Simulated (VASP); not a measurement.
# V (Im-3m) in VASP: further runs

Aim: see how the results for V move with the level of theory and the settings. Levels: PBE, PBEsol+U. Tasks: elastic constants, relaxation of cell and atoms, single point.

Program: VASP 6.6.1. These are calculated values, not measurements. Logs are shortened: lines on timing, memory, paths and dates and some standing lists are left out, and cuts for length are marked.

**1. The cell of the first run**

It takes space group Im-3m (No. 229, cubic). The conventional cell has a = 3.029 Å, b = 3.029 Å, c = 3.029 Å, α = 90.00°, β = 90.00°, γ = 90.00°. V (site symmetry m-3m) has 14 V at 2.62 to 3.03 Å within 3.5 Å.

**2. Elastic constants, PBE, collinear spin, ferromagnetic start**

INCAR reads:

```
ALGO = Fast ; EDIFF = 1E-8
ENCUT = 600 ; GGA = PE
IBRION = 6 ; ISIF = 3
ISMEAR = -1 ; ISPIN = 2
LASPH = True ; LCHARG = False
LMAXMIX = 4 ; LORBIT = 11
LREAL = False ; LWAVE = False
MAGMOM = 2 ; NELM = 150
NFREE = 2 ; NSW = 1
POTIM = 0.015 ; PREC = Accurate
SIGMA = 0.05
```

KPOINTS reads:

```
k-points
0
Gamma
  9 9 9
```

POSCAR reads:

```
V
1.0
   -1.5143500000      1.5143500000      1.5143500000
    1.5143500000     -1.5143500000      1.5143500000
    1.5143500000      1.5143500000     -1.5143500000
V
1
Direct
    0.0000000000      0.0000000000      0.0000000000
```

Potentials or basis: VASP PAW PBE potentials, release 64 (V_sv).

Launch:

```console
$ cat potpaw_PBE.64/V_sv/POTCAR > POTCAR
$ mpirun -np 1 vasp_std > vasp.out
```

OUTCAR:

```text
EDIFF = 1E-8
   ENCUT = 600
   GGA = PE
   IBRION = 6
   ISIF = 3
   ISMEAR = -1
   ISPIN = 2
   LASPH = True
   LORBIT = 11
   LREAL = False
   NELM = 150
   NFREE = 2
   NSW = 1
   POTIM = 0.015
   PREC = Accurate

 ion  position               nearest neighbor table
   1  0.000  0.000  0.000-

  LATTYP: Found a body centered cubic cell.
 ALAT       =     3.0287000000

  Lattice vectors:

 A1 = (  -1.5143500000,   1.5143500000,   1.5143500000)
 A2 = (   1.5143500000,  -1.5143500000,   1.5143500000)
 A3 = (   1.5143500000,   1.5143500000,  -1.5143500000)

Analysis of symmetry for initial positions (statically):
=====================================================================
 Subroutine PRICEL returns:
 Original cell was already a primitive cell.

 Routine SETGRP: Setting up the symmetry group for a
 body centered cubic supercell.

 Subroutine GETGRP returns: Found 48 space group operations
 (whereof 48 operations were pure point group operations)
 out of a pool of 48 trial point group operations.

The static configuration has the point symmetry O_h .

Analysis of symmetry for dynamics (positions and initial velocities):
=====================================================================
 Subroutine PRICEL returns:
 Original cell was already a primitive cell.

 Routine SETGRP: Setting up the symmetry group for a
 body centered cubic supercell.

 Subroutine GETGRP returns: Found 48 space group operations
 (whereof 48 operations were pure point group operations)
 out of a pool of 48 trial point group operations.

The dynamic configuration has the point symmetry O_h .

Analysis of structural, dynamic, and magnetic symmetry:
=====================================================================
 Subroutine PRICEL returns:
 Original cell was already a primitive cell.

 Routine SETGRP: Setting up the symmetry group for a
 body centered cubic supercell.

 Subroutine GETGRP returns: Found 48 space group operations
 (whereof 48 operations were pure point group operations)
 out of a pool of 48 trial point group operations.

The overall configuration has the point symmetry O_h .

 Subroutine INISYM returns: Found 48 space group operations
[... 355 lines left out ...]
     11      29.5714      0.00000
[... 310 lines left out ...]
  band No.  band energies     occupation
      1     -54.2051      1.00000
      2     -28.4878      1.00000
      3     -28.1386      1.00000
      4     -27.8853      1.00000
      5       7.0994      1.00000
      6       8.7343      1.00000
      7       8.8529      0.99998
      8      11.1748      0.00000
      9      12.7531      0.00000
     10      15.3159      0.00000
     11      19.0437      0.00000

 [... further k-points ...]

 spin component 2

 k-point     1 :       0.0000    0.0000    0.0000
  band No.  band energies     occupation
      1     -54.4095      1.00000
      2     -27.7585      1.00000
      3     -27.7585      1.00000
      4     -27.7585      1.00000
      5       2.8114      1.00000
      6       9.7459      0.00072
      7       9.7459      0.00072
      8       9.7459      0.00072
      9      11.6808      0.00000
     10      11.6808      0.00000
     11      29.5715      0.00000
[... 350 lines left out ...]
  FREE ENERGIE OF THE ION-ELECTRON SYSTEM (eV)
  ---------------------------------------------------
  free  energy   TOTEN  =        -8.9878645635 eV

  energy  without entropy=       -8.9666570223  energy(sigma->0) =       -8.97726079

 INTERNAL STRAIN TENSORS FROM STRAINED CELLS
 ============================================

 INTERNAL STRAIN TENSOR FOR ION    1 for displacements in x,y,z  (eV/Angst):
          X           Y           Z          XY          YZ          ZX
  --------------------------------------------------------------------------------
  x    -0.00000     0.00000     0.00000     0.00000     0.00000    -0.00000
  y     0.00000     0.00000     0.00000     0.00000     0.00000     0.00000
  z     0.00000     0.00000    -0.00000     0.00000    -0.00000    -0.00000

 INTERNAL STRAIN TENSORS FROM DISPLACED ATOMS
 ============================================

 INTERNAL STRAIN TENSOR FOR ION    1 for displacements in x,y,z  (eV/Angst):
          X           Y           Z          XY          YZ          ZX
  --------------------------------------------------------------------------------
  x     0.00000     0.00000     0.00000     0.00000     0.00000     0.00000
  y     0.00000     0.00000     0.00000     0.00000     0.00000     0.00000
  z     0.00000     0.00000     0.00000     0.00000     0.00000     0.00000

 Eigenvectors and eigenvalues of the dynamical matrix
 ----------------------------------------------------

   1 f/i=    0.000000 THz     0.000000 2PiTHz    0.000000 cm-1     0.000000 meV
             X         Y         Z           dx          dy          dz
      0.000000  0.000000  0.000000     0.934218   -0.356702    0.000000

   2 f/i=    0.000000 THz     0.000000 2PiTHz    0.000000 cm-1     0.000000 meV
             X         Y         Z           dx          dy          dz
      0.000000  0.000000  0.000000    -0.356702   -0.934218    0.000000

   3 f/i=    0.000000 THz     0.000000 2PiTHz    0.000000 cm-1     0.000000 meV
             X         Y         Z           dx          dy          dz
      0.000000  0.000000  0.000000     0.000000    0.000000    1.000000

--------------------------------------------------------------------------------------------------------

 ELASTIC MODULI CONTR FROM IONIC RELAXATION (kBar)
 Direction    XX          YY          ZZ          XY          YZ          ZX
 --------------------------------------------------------------------------------
 XX           0.0000      0.0000      0.0000      0.0000      0.0000      0.0000
 YY           0.0000      0.0000      0.0000      0.0000      0.0000      0.0000
 ZZ           0.0000      0.0000      0.0000      0.0000      0.0000      0.0000
 XY           0.0000      0.0000      0.0000      0.0000      0.0000      0.0000
 YZ           0.0000      0.0000      0.0000      0.0000      0.0000      0.0000
 ZX           0.0000      0.0000      0.0000      0.0000      0.0000      0.0000
 --------------------------------------------------------------------------------

 TOTAL ELASTIC MODULI (kBar)
 Direction    XX          YY          ZZ          XY          YZ          ZX
 --------------------------------------------------------------------------------
 XX        1774.2410   1479.8413   1479.8413      0.0000      0.0000      0.0000
 YY        1479.8413   1774.2410   1479.8413      0.0000      0.0000      0.0000
 ZZ        1479.8413   1479.8413   1774.2410      0.0000      0.0000     -0.0000
 XY           0.0000      0.0000      0.0000   -551.8504     -0.0000     -0.0000
 YZ           0.0000      0.0000      0.0000     -0.0000   -551.8504     -0.0000
 ZX           0.0000      0.0000     -0.0000     -0.0000     -0.0000   -551.8504
 --------------------------------------------------------------------------------

 total charge

# of ion       s       p       d       tot
------------------------------------------
    1        2.331   6.210   3.062  11.603

 magnetization (x)

# of ion       s       p       d       tot
------------------------------------------
    1        0.000   0.000   0.000   0.000
```

OSZICAR:

```text
N       E                     dE             d eps       ncg     rms          rms(c)
DAV:   1     0.962207361940E+02    0.96221E+02   -0.75317E+03  1540   0.141E+03
DAV:   2    -0.839021523686E+01   -0.10461E+03   -0.10214E+03  1555   0.369E+02
[... 224 lines left out ...]
RMM:   7    -0.898786415496E+01   -0.18104E-05   -0.19054E-05  1589   0.539E-02    0.134E-03
RMM:   8    -0.898786443787E+01   -0.28291E-06   -0.27640E-06  1536   0.202E-02    0.697E-04
RMM:   9    -0.898786450298E+01   -0.65114E-07   -0.38555E-07  1194   0.754E-03    0.469E-04
RMM:  10    -0.898786454139E+01   -0.38411E-07   -0.66042E-08  1071   0.333E-03    0.272E-04
RMM:  11    -0.898786455951E+01   -0.18117E-07   -0.92034E-09   873   0.126E-03    0.186E-04
RMM:  12    -0.898786456350E+01   -0.39940E-08   -0.18927E-09   521   0.601E-04
  15 F= -.89878646E+01 E0= -.89772608E+01  d E =-.212075E-01  mag=     0.0000
```

stdout:

```text
POSCAR found type information on POSCAR V
 POSCAR found :  1 types and       1 ions
 scaLAPACK will be used
 LDA part: xc-table for (Slater+PW92), standard interpolation
 POSCAR, INCAR and KPOINTS ok, starting setup
 FFT: planning ... GRIDC
 FFT: planning ... GRID_SOFT
 FFT: planning ... GRID
 WAVECAR not read
 entering main loop
 Found     1 degrees of freedom:
 Adding 6 more for cell shape distortion
 Finite differences POTIM= 0.01500 DOF=   7
 bond charge predicted
 Finite differences progress:
 bond charge predicted
 Finite differences progress:
 bond charge predicted
 Finite differences progress:
 bond charge predicted
 Finite differences progress:
 bond charge predicted
 Finite differences progress:
 bond charge predicted
 Finite differences progress:
 bond charge predicted
 Finite differences progress:
 bond charge predicted
 Finite differences progress:
 bond charge predicted
 Finite differences progress:
 bond charge predicted
 Finite differences progress:
 bond charge predicted
 Finite differences progress:
 bond charge predicted
 Finite differences progress:
 bond charge predicted
 Finite differences progress:
 bond charge predicted
 Finite differences progress:
```

Wall time 25 min (1 thread of AMD EPYC 7R13, shared host); peak memory 0.22 GiB.

What came out:

```yaml
Net_moment: 0.00 μB per cell
Valence_electrons_inside_the_program's_atomic_spheres: V 11.60
Elastic_constants_C11_C12_C44: 172, 143, -55 GPa
Voigt_bulk_modulus: 152 GPa
```

Elastic tensor in Voigt notation (GPa, in the Cartesian axes of the cell as first typed):
```
172 143 143   0   0   0
143 172 143   0   0   0
143 143 172   0   0   0
  0   0   0 -55   0   0
  0   0   0   0 -55   0
  0   0   0   0   0 -55
```

Clamped-ion elastic tensor (GPa):
```
172 143 143   0   0   0
143 172 143   0   0   0
143 143 172   0   0   0
  0   0   0 -55   0   0
  0   0   0   0 -55   0
  0   0   0   0   0 -55
```

Pressure term: the cell is under a tension of 5.3 GPa (a pressure of −5.3 GPa), the mean of the first three numbers on the first "in kB" line of OUTCAR. That line isn't among those quoted here. VASP's IBRION = 6 tables leave the pressure out of the nine constants of the upper-left block (C11, C12, …, C33). This is a convention, and it matters only for a stressed cell: the moduli and the test of stability need the slopes of stress against strain, which include it. So 5.3 GPa was taken from those nine, and the others, such as C44, are unchanged. That makes C11 172 GPa in place of 177, and the Voigt bulk modulus 152 GPa in place of 158. The table in the OUTCAR excerpt is as VASP printed it.

Caveat: the cell is under stress, which shifts elastic constants; the elastic tensor has a negative eigenvalue, so either the cell is unstable as it stands or the mesh is too thin.

**3. Relaxation of cell and atoms, PBEsol+U, collinear spin, ferromagnetic start (15.28 Å³/atom)**

This run uses another cell than the first one, of 15.28 Å³/atom.

POSCAR reads:

```
V
1.0
   -1.5632333928      1.5632333928      1.5632333928
    1.5632333928     -1.5632333928      1.5632333928
    1.5632333928      1.5632333928     -1.5632333928
V
1
Direct
    0.0000000000      0.0000000000      0.0000000000
```

INCAR.step1 reads:

```
GGA = PS ; ISPIN = 2
MAGMOM = 2 ; LORBIT = 11
LDAU = True ; LDAUTYPE = 2
LDAUL = 2 ; LDAUU = 6
LDAUJ = 0 ; ISMEAR = -1
SIGMA = 0.02 ; LWAVE = False
LCHARG = False ; NSW = 80
PREC = Accurate ; LASPH = True
LREAL = False ; ALGO = Normal
EDIFF = 1E-7 ; NELM = 200
GGA_COMPAT = False ; IBRION = 2
ISIF = 3 ; EDIFFG = -0.002
NELMIN = 4 ; ENCUT = 700
LMAXMIX = 4 ; KPAR = 2
POTIM = 0.5
```

INCAR.step4 reads:

```
GGA = PS ; ISPIN = 2
MAGMOM = 2 ; LORBIT = 11
LDAU = True ; LDAUTYPE = 2
LDAUL = 2 ; LDAUU = 6
LDAUJ = 0 ; ISMEAR = -1
SIGMA = 0.02 ; LWAVE = False
LCHARG = False ; PREC = Accurate
LASPH = True ; LREAL = False
ALGO = Normal ; EDIFF = 1E-7
NELM = 200 ; GGA_COMPAT = False
ISIF = 2 ; ENCUT = 700
LMAXMIX = 4 ; KPAR = 2
```

KPOINTS reads:

```
Automatic mesh
0
Gamma
  16 16 16
  0 0 0
```

Potentials or basis: VASP PAW PBE potentials, release 64 (V_sv).

Launch:

```console
$ cat potpaw_PBE.64/V_sv/POTCAR > POTCAR
$ cp INCAR.step1 INCAR
$ cp POSCAR.step1 POSCAR
$ mpirun -np 2 vasp_std > vasp.out
$ cp CONTCAR POSCAR
$ mpirun -np 2 vasp_std > vasp.out
$ cp CONTCAR POSCAR
$ mpirun -np 2 vasp_std > vasp.out
$ cp CONTCAR POSCAR
$ cp INCAR.step4 INCAR
$ mpirun -np 2 vasp_std > vasp.out
```

OUTCAR:

```text
GGA = PS
   ISPIN = 2
   LORBIT = 11
   ISMEAR = -1
   PREC = Accurate
   LASPH = True
   LREAL = False
   EDIFF = 1E-7
   NELM = 200
   ISIF = 2
   ENCUT = 700

 ion  position               nearest neighbor table
   1  0.000  0.000  0.000-

  LATTYP: Found a body centered cubic cell.
 ALAT       =     3.5182466256

  Lattice vectors:

 A1 = (  -1.7591233128,   1.7591233128,   1.7591233128)
 A2 = (   1.7591233128,  -1.7591233128,   1.7591233128)
 A3 = (   1.7591233128,   1.7591233128,  -1.7591233128)
[... 888 lines left out ...]
  -------------------------------------------------------------------------------------
  Total       -0.0001871     -0.0001871     -0.0001871      0.0000000      0.0000000     -0.0000000
  in kB       -0.0137689     -0.0137689     -0.0137689      0.0000000      0.0000000     -0.0000000
  external PRESSURE =      -0.0137689 kB  Pullay stress =       0.0000000 kB

 VOLUME and BASIS-vectors are now :
 -----------------------------------------------------------------------------
  energy-cutoff  :      700.00
  volume of cell :       21.77
      direct lattice vectors                 reciprocal lattice vectors
    -1.759123313  1.759123313  1.759123313     0.000000000  0.284232490  0.284232490
     1.759123313 -1.759123313  1.759123313     0.284232490  0.000000000  0.284232490
     1.759123313  1.759123313 -1.759123313     0.284232490  0.284232490  0.000000000

 POSITION                                       TOTAL-FORCE (eV/Angst)
 -----------------------------------------------------------------------------------
      0.00000      0.00000      0.00000        -0.000000      0.000000     -0.000000
 -----------------------------------------------------------------------------------
    total drift:                                0.000000     -0.000000      0.000000

  FREE ENERGIE OF THE ION-ELECTRON SYSTEM (eV)
  ---------------------------------------------------
  free  energy   TOTEN  =        -4.5818970246 eV

  energy  without entropy=       -4.5809253016  energy(sigma->0) =       -4.58141116

 total charge

# of ion       s       p       d       tot
------------------------------------------
    1        2.255   6.122   2.870  11.247

 magnetization (x)

# of ion       s       p       d       tot
------------------------------------------
    1       -0.002   0.036   2.625   2.659
```

OUTCAR.step1:

```text
GGA = PS
   ISPIN = 2
   LORBIT = 11
   ISMEAR = -1
   NSW = 80
   PREC = Accurate
   LASPH = True
   LREAL = False
   EDIFF = 1E-7
   NELM = 200
   IBRION = 2
   ISIF = 3
   EDIFFG = -0.002
[... 722 lines left out ...]
     10      10.2748      0.00000
     11      21.8643      0.00000
[... 350 lines left out ...]
  FREE ENERGIE OF THE ION-ELECTRON SYSTEM (eV)
  ---------------------------------------------------
  free  energy   TOTEN  =        -4.5772987524 eV

  energy  without entropy=       -4.5763270362  energy(sigma->0) =       -4.57681289

 reached required accuracy - stopping structural energy minimisation

 total charge

# of ion       s       p       d       tot
------------------------------------------
    1        2.255   6.121   2.870  11.246

 magnetization (x)

# of ion       s       p       d       tot
------------------------------------------
    1       -0.002   0.036   2.625   2.659
```

Wall time 3.7 min (2 MPI ranks of AMD EPYC 9R45 (Zen 5), shared host); peak memory 0.21 GiB.

What came out:

| Property | Result |
| --- | --- |
| Free energy | -4.5819 eV |
| Relaxed volume | 21.77 Å³/atom |
| Relaxed cell | a = 3.047 Å, b = 3.047 Å, c = 3.047 Å, α = 109.47°, β = 109.47°, γ = 109.47° |
| Space group after relaxing (to 0.1 Å) | Im-3m (No. 229) |
| Energy gained by relaxing | 466.8 meV/atom |
| Ionic steps | 10 |
| Pressure after relaxing | 0.0 GPa |
| Band gap on the k mesh | zero (filled and empty bands overlap) |
| Net moment | 3.00 μB per cell |
| Site moments | V +2.66 μB |
| Valence electrons inside the program's atomic spheres | V 11.25 |

The path:
```csv
step,energy change (eV),largest force (eV/Å),pressure (GPa),volume (Å³)
1,0.0000,0.0000,28.73,15.28
2,-0.4611,0.0000,-0.90,22.18
3,-0.4621,0.0000,0.21,21.71
4,-0.4621,0.0000,-0.13,21.85
5,-0.4622,0.0000,-0.01,21.79
6,-0.4668,0.0000,-0.05,21.79
7,-0.4668,0.0000,-0.01,21.77
8,-0.4668,0.0000,0.01,21.76
9,-0.4668,0.0000,0.02,21.76
10,-0.4668,0.0000,0.01,21.77
```

Final structure:
```cif
data_structure
_symmetry_space_group_name_H-M 'P 1'
_symmetry_Int_Tables_number 1
_cell_length_a 3.0469
_cell_length_b 3.0469
_cell_length_c 3.0469
_cell_angle_alpha 109.471
_cell_angle_beta 109.471
_cell_angle_gamma 109.471
_cell_volume 21.77
loop_
_atom_site_label
_atom_site_type_symbol
_atom_site_fract_x
_atom_site_fract_y
_atom_site_fract_z
_atom_site_occupancy
V1 V 0.00000 0.00000 0.00000 1
```

Caveat: the electronic state changed during the relaxation; the volume moved by over 15 % at a fixed basis, so the end points are rough; the PAW data sets were made with another functional, which shifts forces and pressure a little; the U is typed as a test and isn't derived for this compound. The state reached can hang on the start; a lower one may exist.

(Continued in part 2 of 2.)
